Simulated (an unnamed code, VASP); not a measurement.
# Rb2ClF: VASP beside the unnamed code

The input INCAR:

```
  PREC = Accurate
  ENCUT = 520
  EDIFF = 1E-6
  ISMEAR = 0
  SIGMA = 0.01
  LREAL = F
  LASPH = T
  NELM = 60
  ALGO = Normal
  ISIF = 2
  LWAVE = F
  LCHARG = T
  GGA = PE
  LELF = T
  LVHAR = T
  NBANDS = 24
```

KPOINTS

```
Automatic mesh
0
Gamma
  6 6 6
```

The input POSCAR:

```
Rb2ClF
1.0
    2.1827696294      1.2602226331      7.2668961922
   -2.1827696294      1.2602226331      7.2668961922
    0.0000000000     -2.5204452662      7.2668961922
F Cl Rb
1 1 2
Direct
    1.0000000000      0.0000000000      0.0000000000
    0.5000000000      0.5000000000      0.5000000000
    0.2617576454      0.2617576454      0.2617576454
    0.7382423546      0.7382423546      0.7382423546
```

Input for the unnamed code:

```yaml
crystal:
  lattice:
    - [2.1827696294, 1.2602226331, 7.2668961922]
    - [-2.1827696294, 1.2602226331, 7.2668961922]
    - [0.0, -2.5204452662, 7.2668961922]
  atoms:
    - { symbol: F, position: [1.0, 0.0, 0.0] }
    - { symbol: Cl, position: [0.5, 0.5, 0.5] }
    - { symbol: Rb, position: [0.2617576454, 0.2617576454, 0.2617576454] }
    - { symbol: Rb, position: [0.7382423546, 0.7382423546, 0.7382423546] }
kpoints:
  mp_grid: { grid: [6, 6, 6] }
hamiltonian:
  xc: pbe
scf:
  occupations: { method: fixed }
  n_extra_bands: 5
output:
  forces: true
  stress: true
  eigenvalues: true
```

Alike in both runs: task single point; functional PBE; k mesh 6 × 6 × 6; no spin polarisation.

```csv
,VASP,unnamed code
version,VASP 6.6.1,unnamed code
potentials or method,"VASP PAW PBE potentials, release 64 (F, Cl, Rb_sv)","plane waves, PAW"
plane-wave cutoff (eV),520,420
occupations,"gaussian, width 0.01 eV",fixed
valence electrons in the cell,32,32
```

|  | VASP | unnamed code | unnamed code less VASP |
| --- | --- | --- | --- |
| gap on the k mesh at the Fermi level (eV) | 4.78 | 4.78 | +0.004 |
| pressure (GPa) | 0.0 | 0.0 | +0.02 |

Time and hardware:

|  | VASP | unnamed code |
| --- | --- | --- |
| wall time | not given | 2.2 s |
| run on | 1 core | 2 threads |
| processor | Intel Xeon Platinum 8259CL (Skylake/Cascade Lake) | Arm Neoverse V1 |
| launch command | `mpirun -np 1 vasp_std > vasp.out` | `dft run input.yaml --threads 2 --pin off --max-ram 2764MiB --backend cpu --events-out ev --progress --plain --runs-dir out` |

Each run was timed once on a host shared with other jobs, which can slow it. A run may also have computed things that aren't shown. The unnamed code was a development build. These times show the scale of the cost.
